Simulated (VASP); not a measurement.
# Sn (C2/c) in VASP: further runs, part 2 of 2

VASP 6.6.1. The steps go on from the part before.

### Step 4. Single point, PBE

INCAR reads:

```
SYSTEM = Sn
ALGO = Normal
EDIFF = 1E-6
ENCUT = 520
GGA = PE
ISIF = 2
ISMEAR = 1
LASPH = .TRUE.
LCHARG = .TRUE.
LELF = .TRUE.
LREAL = .FALSE.
LVHAR = .TRUE.
LWAVE = .FALSE.
NBANDS = 21
NELM = 80
PREC = Accurate
SIGMA = 0.1
```

KPOINTS reads:

```
k-points
0
G
  11 11 8
  0 0 0
```

POSCAR reads:

```
Sn
1.0
   -2.9773321013      2.9790067394      1.6030901642
    2.9790067394     -2.9773321013      1.6030901642
    2.9770686044      2.9770686044     -1.6000204610
Sn
2
Direct
    0.0000231878      0.9999768122      0.0000000000
    0.7499768122      0.2500231878      0.5000000000
```

Potentials or basis: VASP PAW PBE potentials, release 64 (Sn_d).

Run with:

```bash
cat potpaw_PBE.64/Sn_d/POTCAR > POTCAR
mpirun -np 1 vasp_std > vasp.out
```

OUTCAR:

```text
SYSTEM = Sn
   EDIFF = 1E-6
   ENCUT = 520
   GGA = PE
   ISIF = 2
   ISMEAR = 1
   LASPH = .TRUE.
   LREAL = .FALSE.
   NELM = 80
   PREC = Accurate

 ion  position               nearest neighbor table
   1  0.000  1.000  0.000-   2 3.08   2 3.08   2 3.08   2 3.08
   2  0.750  0.250  0.500-   1 3.08   1 3.08   1 3.08   1 3.08

  LATTYP: Found a base centered monoclinic cell.
 ALAT       =     3.2061812031
 B/A-ratio  =     2.6272798189
 C/A-ratio  =     1.4047838613
 COS(beta)  =    -0.3545544096

  Lattice vectors:
[... 768 lines left out ...]

  FORCE on cell =-STRESS in cart. coord.  units (eV):
  Direction    XX          YY          ZZ          XY          YZ          ZX
  --------------------------------------------------------------------------------------
  -------------------------------------------------------------------------------------
  Total       -0.0112265     -0.0112265     -0.0737065      0.0186038     -0.0228101     -0.0228100
  in kB       -0.3162828     -0.3162828     -2.0765304      0.5241238     -0.6426277     -0.6426265
  external PRESSURE =      -0.9030320 kB  Pullay stress =       0.0000000 kB

 VOLUME and BASIS-vectors are now :
 -----------------------------------------------------------------------------
  energy-cutoff  :      520.00
  volume of cell :       56.87
      direct lattice vectors                 reciprocal lattice vectors
    -2.977332101  2.979006739  1.603090164    -0.000153283  0.167735084  0.311810085
     2.979006739 -2.977332101  1.603090164     0.167735084 -0.000153283  0.311810085
     2.977068604  2.977068604 -1.600020461     0.167903313  0.167903313 -0.000175397

 POSITION                                       TOTAL-FORCE (eV/Angst)
 -----------------------------------------------------------------------------------
      2.97887     -2.97719      1.60309        -0.003646      0.003646      0.000000
      0.00043      2.97832      0.80308         0.003646     -0.003646     -0.000000
 -----------------------------------------------------------------------------------
    total drift:                                0.000000     -0.000000      0.000000

  FREE ENERGIE OF THE ION-ELECTRON SYSTEM (eV)
  ---------------------------------------------------
  free  energy   TOTEN  =        -7.6197298778 eV

  energy  without entropy=       -7.6198197472  energy(sigma->0) =       -7.61975983
```

It took 1.8 min on 1 thread of Intel Xeon 6975P-C (Granite Rapids), shared host; peak memory 0.38 GiB.

Results:

```yaml
Free_energy: -7.6197 eV
Pressure: -0.1 GPa
Largest_force: 0.005 eV/Å
Band_gap_on_the_k_mesh: zero (bands 14 and 15 overlap by 3.51 eV)
```

Forces in eV/Å, atoms in the order of the input:
```
Sn  -0.004  0.004  0.000
Sn   0.004 -0.004  0.000
```

Stress tensor (GPa, compression positive):
```
-0.03  0.05 -0.06
 0.05 -0.03 -0.06
-0.06 -0.06 -0.21
```

Levels at points of the mesh, in eV from the Fermi level:
| k point | band 12 | band 13 | band 14 | band 15 | band 16 | band 17 |
| --- | --- | --- | --- | --- | --- | --- |
| (0.00, 0.00, 0.00) | -3.85 | -1.86 | -1.86 | 3.04 | 5.93 | 5.93 |
| (0.00, 0.00, 0.50) | -8.64 | 0.58 | 0.58 | 1.44 | 1.44 | 6.03 |

Caveat: spin-orbit coupling is left out, which moves the levels of the heavy elements.

### Step 5. Single point, PBE

INCAR reads:

```
SYSTEM = Sn
PREC = Accurate
ENCUT = 520
EDIFF = 1E-6
ISMEAR = 1
SIGMA = 0.3
LREAL = .False.
LASPH = .True.
NELM = 80
ALGO = Normal
ISIF = 2
LWAVE = .False.
LCHARG = .True.
GGA = PE
LELF = .True.
LVHAR = .True.
NBANDS = 21
```

KPOINTS reads:

```
regular mesh
0
Gamma
  11 11 8
  0 0 0
```

POSCAR is that of step 4.

Potentials or basis: VASP PAW PBE potentials, release 64 (Sn_d).

Run with:

```bash
cat potpaw_PBE.64/Sn_d/POTCAR > POTCAR
mpirun -np 1 vasp_std > vasp.out
```

OUTCAR:

```text
SYSTEM = Sn
   PREC = Accurate
   ENCUT = 520
   EDIFF = 1E-6
   ISMEAR = 1
   LREAL = .False.
   LASPH = .True.
   NELM = 80
   ISIF = 2
   GGA = PE

 ion  position               nearest neighbor table
   1  0.000  1.000  0.000-   2 3.08   2 3.08   2 3.08   2 3.08
   2  0.750  0.250  0.500-   1 3.08   1 3.08   1 3.08   1 3.08

  LATTYP: Found a base centered monoclinic cell.
 ALAT       =     3.2061812031
 B/A-ratio  =     2.6272798189
 C/A-ratio  =     1.4047838613
 COS(beta)  =    -0.3545544096

  Lattice vectors:

 A1 = (  -2.9773321013,   2.9790067394,   1.6030901642)
 A2 = (   2.9790067394,  -2.9773321013,   1.6030901642)
 A3 = (   2.9770686044,   2.9770686044,  -1.6000204610)

Analysis of symmetry for initial positions (statically):
=====================================================================
 Subroutine PRICEL returns:
 Original cell was already a primitive cell.

 Routine SETGRP: Setting up the symmetry group for a
 base centered monoclinic supercell.

 Subroutine GETGRP returns: Found  4 space group operations
 (whereof  2 operations were pure point group operations)
 out of a pool of  4 trial point group operations.

The static configuration has the point symmetry C_2 .
[... 162 lines left out ...]
  energy without entropy =       -7.62146719  energy(sigma->0) =       -7.61908395

 E-fermi :   7.3728     XC(G=0): -10.0870

 val. band max:        7.3687279529   @ k =   0.4545   0.2727   0.1250
 cond. band min:       7.3757615177   @ k =  -0.4545   0.0909   0.0000
 fundamental gap:      0.0070335649
 Fermi energy:         7.3728200276

 k-point     1 :       0.0000    0.0000    0.0000
  band No.  band energies     occupation
      1     -14.1804      2.00000
      2     -14.1206      2.00000
      3     -14.0717      2.00000
      4     -14.0699      2.00000
      5     -13.9318      2.00000
      6     -13.9316      2.00000
[... 565 lines left out ...]
     20      17.4690      0.00000
     21      17.6342      0.00000

 [... further k-points ...]

------------------------ aborting loop because EDIFF is reached ----------------------------------------

  FORCE on cell =-STRESS in cart. coord.  units (eV):
  Direction    XX          YY          ZZ          XY          YZ          ZX
  --------------------------------------------------------------------------------------
  -------------------------------------------------------------------------------------
  Total       -0.0372521     -0.0372521     -0.0489876     -0.0050756      0.0079023      0.0079023
  in kB       -1.0495032     -1.0495032     -1.3801272     -0.1429944      0.2226313      0.2226316
  external PRESSURE =      -1.1597112 kB  Pullay stress =       0.0000000 kB

 VOLUME and BASIS-vectors are now :
 -----------------------------------------------------------------------------
  energy-cutoff  :      520.00
  volume of cell :       56.87
      direct lattice vectors                 reciprocal lattice vectors
    -2.977332101  2.979006739  1.603090164    -0.000153283  0.167735084  0.311810085
     2.979006739 -2.977332101  1.603090164     0.167735084 -0.000153283  0.311810085
     2.977068604  2.977068604 -1.600020461     0.167903313  0.167903313 -0.000175397

 POSITION                                       TOTAL-FORCE (eV/Angst)
 -----------------------------------------------------------------------------------
      2.97887     -2.97719      1.60309         0.000639     -0.000639     -0.000000
      0.00043      2.97832      0.80308        -0.000639      0.000639      0.000000
 -----------------------------------------------------------------------------------
    total drift:                                0.000000     -0.000000      0.000000

  FREE ENERGIE OF THE ION-ELECTRON SYSTEM (eV)
  ---------------------------------------------------
  free  energy   TOTEN  =        -7.6178923341 eV

  energy  without entropy=       -7.6214671929  energy(sigma->0) =       -7.61908395
```

stdout:

```text
POSCAR found type information on POSCAR Sn
 POSCAR found :  1 types and       2 ions
 scaLAPACK will be used
 LDA part: xc-table for (Slater+PW92), standard interpolation
 POSCAR, INCAR and KPOINTS ok, starting setup
 FFT: planning ... GRIDC
 FFT: planning ... GRID_SOFT
 FFT: planning ... GRID
 WAVECAR not read
 entering main loop
```

It took 1.8 min on 1 thread of Intel Xeon 6975P-C (Granite Rapids), shared host; peak memory 0.38 GiB.

Results:

```yaml
Free_energy: -7.6179 eV
Pressure: -0.1 GPa
Band_gap_on_the_k_mesh: zero (bands 14 and 15 overlap by 3.51 eV)
```

Caveat: spin-orbit coupling is left out, which moves the levels of the heavy elements.

### Step 6. The runs side by side

```csv
level,k mesh,smearing,grid for exact exchange (PRECFOCK),share of exact exchange,screening parameter,gap on the mesh (eV),pressure (GPa),largest force (eV/Å)
HSE06,6 × 6 × 4,fermi-dirac 0.1 eV,Normal,0.25,0.2079 1/Å,none,-2.1,0.05
PBE,11 × 11 × 8,methfessel-paxton 0.03 eV,-,-,-,none,-0.1,0.01
PBE,11 × 11 × 8,methfessel-paxton 0.1 eV,-,-,-,none,-0.1,0.01
PBE,11 × 11 × 8,methfessel-paxton 0.3 eV,-,-,-,none,-0.1,-
```

Alike in all rows: task single point; potentials or basis VASP PAW PBE potentials, release 64 (Sn_d); no spin polarisation; cell as given; cutoff (eV) 520.

Caveats: some runs use coarse meshes; spin-orbit coupling is left out, which moves the levels of the heavy elements; the PAW data sets were made with another functional, which shifts forces and pressure a little (at least some runs).

Absolute energies hang on the potentials; compare differences alone.

The gap in the log of VASP goes by the Fermi energy; the results here count the filled bands.